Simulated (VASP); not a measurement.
# TiO2 in VASP: notebook

The runs below take TiO2 through single point, with PBE+D3(BJ).

Everything below comes from runs of VASP 6.6.1. Logs are shortened: lines on timing, memory, paths and dates and some standing lists are left out, and cuts for length are marked.

## Step 1: The cell of the first run

The cell holds a slab with vacuum, 3 atoms: a = 2.927 Å, b = 2.927 Å, c = 32.000 Å, α = 90.00°, β = 90.00°, γ = 120.00°.

## Step 2: Single point, PBE+D3(BJ)

Contents of INCAR:

```
PREC = Accurate ; ENCUT = 1000
EDIFF = 1E-6 ; ISMEAR = 0
SIGMA = 0.02 ; LREAL = False
LASPH = True ; NELM = 120
ALGO = Normal ; ISIF = 2
LWAVE = False ; LCHARG = True
LDIPOL = True ; IDIPOL = 3
DIPOL = 0.5 0.5 0.500 ; GGA = PE
IVDW = 12 ; LELF = True
LVHAR = True ; LVACPOTAV = True
NBANDS = 19 ; GGA_COMPAT = False
NELMDL = -8
```

Contents of KPOINTS:

```
regular mesh
0
Gamma
  9 9 1
```

Contents of POSCAR:

```
TiO2
1.0
    2.9270000000      0.0000000000      0.0000000000
   -1.4635000000      2.5348563569      0.0000000000
    0.0000000000      0.0000000000     32.0000000000
Ti O
1 2
Direct
    0.0000000000      0.0000000000      0.5000000000
    0.3333333333      0.6666666667      0.5315937500
    0.6666666667      0.3333333333      0.4684062500
```

Potentials or basis: VASP PAW PBE potentials, release 64 (Ti_sv, O_h).

Started as:

```sh
> cat potpaw_PBE.64/Ti_sv/POTCAR potpaw_PBE.64/O_h/POTCAR > POTCAR
> mpirun -np 1 vasp_std > vasp.out
```

OUTCAR:

```text
PREC = Accurate
   ENCUT = 1000
   EDIFF = 1E-6
   ISMEAR = 0
   LREAL = False
   LASPH = True
   NELM = 120
   ISIF = 2
   GGA = PE
   IVDW = 12
   NELMDL = -8
 IVDW          = 12

 ion  position               nearest neighbor table
   1  0.000  0.000  0.500-   2 1.97   3 1.97   3 1.97   2 1.97   3 1.97   2 1.97
   2  0.333  0.667  0.532-   1 1.97   1 1.97   1 1.97
   3  0.667  0.333  0.468-   1 1.97   1 1.97   1 1.97

  LATTYP: Found a hexagonal cell.
 ALAT       =     2.9270000000
 C/A-ratio  =    10.9326955928

  Lattice vectors:

 A1 = (   2.9270000000,   0.0000000000,   0.0000000000)
 A2 = (  -1.4635000000,   2.5348563569,   0.0000000000)
 A3 = (   0.0000000000,   0.0000000000,  32.0000000000)

Analysis of symmetry for initial positions (statically):
=====================================================================
 Subroutine PRICEL returns:
 Original cell was already a primitive cell.

 Routine SETGRP: Setting up the symmetry group for a
 hexagonal supercell.

 Subroutine GETGRP returns: Found 12 space group operations
 (whereof 12 operations were pure point group operations)
 out of a pool of 24 trial point group operations.

The static configuration has the point symmetry D_3d.

Analysis of symmetry for dynamics (positions and initial velocities):
=====================================================================
 Subroutine PRICEL returns:
 Original cell was already a primitive cell.

 Routine SETGRP: Setting up the symmetry group for a
 hexagonal supercell.

 Subroutine GETGRP returns: Found 12 space group operations
 (whereof 12 operations were pure point group operations)
 out of a pool of 24 trial point group operations.

The dynamic configuration has the point symmetry D_3d.

 Subroutine INISYM returns: Found 12 space group operations
 (whereof 12 operations are pure point group operations),
 and found     1 'primitive' translations

----------------------------------------------------------------------------------------

                                     Primitive cell

  volume of cell :     237.4248

  direct lattice vectors                    reciprocal lattice vectors
     2.927000000  0.000000000  0.000000000     0.341646737  0.197249836  0.000000000
    -1.463500000  2.534856357  0.000000000     0.000000000  0.394499671  0.000000000
     0.000000000  0.000000000 32.000000000     0.000000000  0.000000000  0.031250000

  length of vectors
     2.927000000  2.927000000 32.000000000     0.394499671  0.394499671  0.031250000

  position of ions in fractional coordinates (direct lattice)
     0.000000000  0.000000000  0.500000000
     0.333333333  0.666666667  0.531593750
[... 73 lines left out ...]
   ISYM   =      2    0-nonsym 1-usesym 2-fastsym
   POTIM  = 0.5000    time-step for ionic-motion
   TEBEG  =    0.0;   TEEND  =   0.0 temperature during run
   PSTRESS=    0.0 pullay stress
   NELECT =      24.0000    total number of electrons
   NUPDOWN=      -1.0000    fix difference up-down
   EMIN   =  10.00;   EMAX   =-10.00  energy-range for DOS
   EFERMI =   0.00;   METHOD = LEGACY
   ISMEAR =     0;   SIGMA  =   0.02  broadening in eV -4-tet -1-fermi 0-gaus
   EFERMI_NEDOS =   21; number of points for ismear=-14 and -15
   IALGO  =     38    algorithm
   IMIX   =      4    mixing-type and parameters
     AMIX     =   0.40;   BMIX     =  1.00
     AMIX_MAG =   1.60;   BMIX_MAG =  1.00
  volume/ion in A,a.u.               =      79.14       534.07
  Fermi-wavevector in a.u.,A,eV,Ry     =   0.762611  1.441126  7.912821  0.581576
  Thomas-Fermi vector in A             =   1.862111
   LORBIT       =      0    0 simple, 1 ext, 2 COOP (PROOUT), +10 PAW based schemes
   GGA     = PE    functional components
   LHFCALC =     F    Hartree Fock is set to
   AEXX    =    0.0000 exact exchange contribution
   IVDW    =    12    specifies the selected vdW correction
   LEPSILON=     F    determine dielectric tensor
   LRPA    =     F    only Hartree local field effects (RPA)
 non-spin polarized calculation
 Gauss-broadening in eV      SIGMA  =   0.02
  energy-cutoff  :     1000.00
  volume of cell :      237.42
 maximum number of plane-waves:     17149
 NGX is ok and might be reduce to    30
   NGX = 15   NGY = 15   NGZ =165

 dipolmoment           0.000000      0.000000     -0.000000 electrons x Angstroem

 number of electron      23.9999997 magnetization

 dipolmoment           0.000000      0.000000      0.000000 electrons x Angstroem

 Free energy of the ion-electron system (eV)
  ---------------------------------------------------
  ext. energy  EPLUGINS =         0.00000000
  ---------------------------------------------------
  free energy    TOTEN  =       -26.47444371 eV

  energy without entropy =      -26.47444371  energy(sigma->0) =      -26.47444371

 E-fermi :  -6.7406     XC(G=0):  -1.8396

 val. band max:       -6.8566637789   @ k =   0.2222   0.0000   0.0000
 cond. band min:      -3.9705537671   @ k =   0.0000   0.0000   0.0000
 fundamental gap:      2.8861100119
 Fermi energy:        -6.7405975106

 k-point     1 :       0.0000    0.0000    0.0000
  band No.  band energies     occupation
      1     -63.0138      2.00000
      2     -39.2808      2.00000
      3     -38.9668      2.00000
      4     -38.9668      2.00000
      5     -24.1792      2.00000
      6     -22.5030      2.00000
[... 241 lines left out ...]
      6     -22.8689      2.00000
[... 11 lines left out ...]
     18       7.4891      0.00000
     19       7.8369      0.00000

------------------------ aborting loop because EDIFF is reached ----------------------------------------

 Edisp (eV)   -0.41835

 E8    (eV) :    -0.1746

  FORCE on cell =-STRESS in cart. coord.  units (eV):
  Direction    XX          YY          ZZ          XY          YZ          ZX
  --------------------------------------------------------------------------------------
  -------------------------------------------------------------------------------------
  Total       1.33036     1.33036    -0.75644    -0.00000     0.00000     0.00000
  in kB       8.97748     8.97748    -5.10456    -0.00000     0.00000     0.00000
  external pressure =        4.28 kB  Pullay stress =        0.00 kB

 VOLUME and BASIS-vectors are now :
 -----------------------------------------------------------------------------
  energy-cutoff  :     1000.00
  volume of cell :      237.42
      direct lattice vectors                 reciprocal lattice vectors
     2.927000000  0.000000000  0.000000000     0.341646737  0.197249836  0.000000000
    -1.463500000  2.534856357  0.000000000     0.000000000  0.394499671  0.000000000
     0.000000000  0.000000000 32.000000000     0.000000000  0.000000000  0.031250000

 POSITION                                       TOTAL-FORCE (eV/Angst)
 -----------------------------------------------------------------------------------
      0.00000      0.00000     16.00000        -0.000000      0.000000      0.000000
     -0.00000      1.68990     17.01100         0.000000      0.000000     -0.369717
      1.46350      0.84495     14.98900        -0.000000      0.000000      0.369717
 -----------------------------------------------------------------------------------
    total drift:                                0.000000      0.000000      0.000000

  FREE ENERGIE OF THE ION-ELECTRON SYSTEM (eV)
  ---------------------------------------------------
  free  energy   TOTEN  =       -26.8927940705 eV

  energy  without entropy=      -26.8927940705  energy(sigma->0) =      -26.89279407

 vacuum level on the upper side and lower side of the slab         1.711         1.711
```

OSZICAR:

```text
N       E                     dE             d eps       ncg     rms          rms(c)
DAV:   1     0.293409202141E+03    0.29341E+03   -0.14334E+04   544   0.159E+03
DAV:   2     0.540185303025E+02   -0.23939E+03   -0.22645E+03   601   0.305E+02
DAV:   3    -0.284853556770E+02   -0.82504E+02   -0.77414E+02   729   0.146E+02
[... 19 lines left out ...]
DAV:  23    -0.264744291269E+02   -0.96177E-05   -0.32101E-07   456   0.455E-03    0.175E-03
DAV:  24    -0.264744385459E+02   -0.94191E-05   -0.22783E-07   442   0.280E-03    0.585E-04
DAV:  25    -0.264744416075E+02   -0.30616E-05   -0.82496E-08   429   0.243E-03    0.457E-04
DAV:  26    -0.264744434606E+02   -0.18531E-05   -0.40572E-08   397   0.126E-03    0.208E-04
DAV:  27    -0.264744437071E+02   -0.24656E-06   -0.28825E-09   352   0.728E-04
   1 F= -.26892794E+02 E0= -.26892794E+02  d E =-.197587E-17
```

stdout:

```text
POSCAR found type information on POSCAR TiO
 POSCAR found :  2 types and       3 ions
 scaLAPACK will be used
 LDA part: xc-table for (Slater+PW92), standard interpolation
 POSCAR, INCAR and KPOINTS ok, starting setup
 FFT: planning ... GRIDC
 FFT: planning ... GRID_SOFT
 FFT: planning ... GRID
 WAVECAR not read
 entering main loop
 -----------------------------------------------------------------------------
|                                                                             |
|           W    W    AA    RRRRR   N    N  II  N    N   GGGG   !!!           |
|           W    W   A  A   R    R  NN   N  II  NN   N  G    G  !!!           |
|           W    W  A    A  R    R  N N  N  II  N N  N  G       !!!           |
|           W WW W  AAAAAA  RRRRR   N  N N  II  N  N N  G  GGG   !            |
|           WW  WW  A    A  R   R   N   NN  II  N   NN  G    G                |
|           W    W  A    A  R    R  N    N  II  N    N   GGGG   !!!           |
|                                                                             |
|     Did not find any points to average over, which means that no vacuum     |
|     field-free region was found. Please increase the size of  your cell     |
|     in the dimension of the dipole correction to obtain accurate            |
|     workfunction values.                                                    |
|                                                                             |
 -----------------------------------------------------------------------------
```

Wall time 7.2 min (1 thread of Intel Xeon Platinum 8259CL at 2.50GHz (Skylake/Cascade Lake), shared host); peak memory 0.69 GiB.

What came out:

```yaml
Free_energy: -26.8928 eV
Largest_force: 0.370 eV/Å
Band_gap_on_the_k_mesh: 2.89 eV (least direct gap 2.91 eV)
Dispersion_energy_per_atom: -0.139 eV
```

Forces in eV/Å, atoms in the order of the input:
```
Ti   0.000  0.000  0.000
O    0.000  0.000 -0.370
O    0.000  0.000  0.370
```

## Step 3: Single point, PBE+D3(BJ)

This run uses another cell than the first one.

Contents of INCAR:

```
SYSTEM = TiO2
PREC = Accurate ; ENCUT = 520
EDIFF = 1E-6 ; ISMEAR = 0
SIGMA = 0.02 ; LREAL = .False.
LASPH = .True. ; NELM = 120
ALGO = Normal ; ISIF = 2
LWAVE = .False. ; LCHARG = .False.
LDIPOL = .True. ; IDIPOL = 3
DIPOL = 0.5 0.5 0.500 ; GGA = PE
IVDW = 12 ; NBANDS = 19
GGA_COMPAT = .False. ; NELMDL = -8
```

Contents of KPOINTS:

```
regular mesh
0
Gamma
  9 9 1
  0 0 0
```

Contents of POSCAR:

```
TiO2
1.0
    2.8780000000      0.0000000000      0.0000000000
   -1.4390000000      2.4924211121      0.0000000000
    0.0000000000      0.0000000000     32.0000000000
Ti O
1 2
Direct
    0.0000000000      0.0000000000      0.5000000000
    0.3333333333      0.6666666667      0.5322500000
    0.6666666667      0.3333333333      0.4677500000
```

Potentials or basis: VASP PAW PBE potentials, release 64 (Ti_sv, O).

Started as:

```sh
> cat potpaw_PBE.64/Ti_sv/POTCAR potpaw_PBE.64/O/POTCAR > POTCAR
> mpirun -np 1 vasp_std > vasp.out
```

Wall time 2.3 min (1 thread of Intel Xeon (Emerald Rapids), shared host); peak memory 0.39 GiB.

Results (log left out):

| Item | Value |
| --- | --- |
| Free energy | -26.7657 eV |
| Largest force | 0.397 eV/Å |
| Band gap on the k mesh | 2.90 eV (least direct gap 2.96 eV) |
| Dispersion energy per atom | -0.144 eV |

Forces in eV/Å, atoms in the order of the input:
```
Ti   0.000  0.000  0.000
O    0.000  0.000 -0.397
O    0.000  0.000  0.397
```

Levels at points of the mesh, in eV from the valence-band top:
| k point | band 9 | band 10 | band 11 | band 12 | band 13 | band 14 | band 15 | band 16 |
| --- | --- | --- | --- | --- | --- | --- | --- | --- |
| (0.00, 0.00, 0.00) | -3.30 | -0.69 | 0.00 | 0.00 | 2.96 | 2.96 | 4.52 | 7.03 |

## Step 4: Single point, PBE+D3(BJ)

This run uses another cell than the first one.

Contents of INCAR:

```
PREC = Accurate ; ENCUT = 520
EDIFF = 1E-6 ; ISMEAR = 0
SIGMA = 0.02 ; LREAL = False
LASPH = True ; NELM = 120
ALGO = Normal ; ISIF = 2
LWAVE = False ; LCHARG = True
LDIPOL = True ; IDIPOL = 3
DIPOL = 0.5 0.5 0.500 ; GGA = PE
IVDW = 12 ; LELF = True
LVHAR = True ; LVACPOTAV = True
NBANDS = 19 ; GGA_COMPAT = False
NELMDL = -8
```

Contents of KPOINTS:

```
Automatic mesh
0
Gamma
  9 9 1
```

Contents of POSCAR:

```
TiO2
1.0
    3.1260000000      0.0000000000      0.0000000000
   -1.5630000000      2.7071954122      0.0000000000
    0.0000000000      0.0000000000     32.0000000000
Ti O
1 2
Direct
    0.0000000000      0.0000000000      0.5000000000
    0.3333333333      0.6666666667      0.5289687500
    0.6666666667      0.3333333333      0.4710312500
```

Started as:

```sh
> cat potpaw_PBE.64/Ti_sv/POTCAR potpaw_PBE.64/O/POTCAR > POTCAR
> mpirun -np 1 vasp_std > vasp.out
```

Wall time 1.8 min (1 thread of Intel Xeon 8481C, shared host); peak memory 0.36 GiB.

The run converged. Its results:

* Free energy: -26.6897 eV
* Largest force: 0.277 eV/Å
* Band gap on the k mesh: 2.35 eV (least direct gap 2.62 eV)
* Dispersion energy per atom: -0.122 eV
* Ionisation potential of the upper face: 8.03 eV

Forces on the atoms (eV/Å):
```
Ti   0.000  0.000  0.000
O    0.000  0.000 -0.277
O    0.000  0.000  0.277
```

Levels at points of the mesh, in eV from the valence-band top:
| k point | band 8 | band 9 | band 10 | band 11 | band 12 | band 13 | band 14 | band 15 | band 16 | band 17 |
| --- | --- | --- | --- | --- | --- | --- | --- | --- | --- | --- |
| (0.00, 0.00, 0.00) | -3.60 | -3.24 | -0.56 | -0.27 | -0.27 | 2.35 | 2.35 | 3.91 | 6.31 | 6.31 |

## Step 5: Overview

```csv
potentials or basis,cell,cutoff (eV),gap on the mesh (eV),largest force (eV/Å)
"VASP PAW PBE potentials, release 64 (Ti_sv, O_h)","a = 2.927, b = 2.927, c = 32.000 Å, angles 90.0, 90.0, 120.0°, 3 atoms, atomic positions A",1000,2.89,0.37
"VASP PAW PBE potentials, release 64 (Ti_sv, O)","a = 2.878, b = 2.878, c = 32.000 Å, angles 90.0, 90.0, 120.0°, 3 atoms, atomic positions B",520,2.90,0.40
"VASP PAW PBE potentials, release 64 (Ti_sv, O)","a = 3.126, b = 3.126, c = 32.000 Å, angles 90.0, 90.0, 120.0°, 3 atoms, atomic positions C",520,2.35,0.28
```

Alike in all rows: task single point; level PBE+D3(BJ); no spin polarisation; k mesh 9 × 9 × 1; smearing gaussian 0.02 eV.

Total energies depend on the potentials used, so only differences within one code and one set of settings carry meaning.
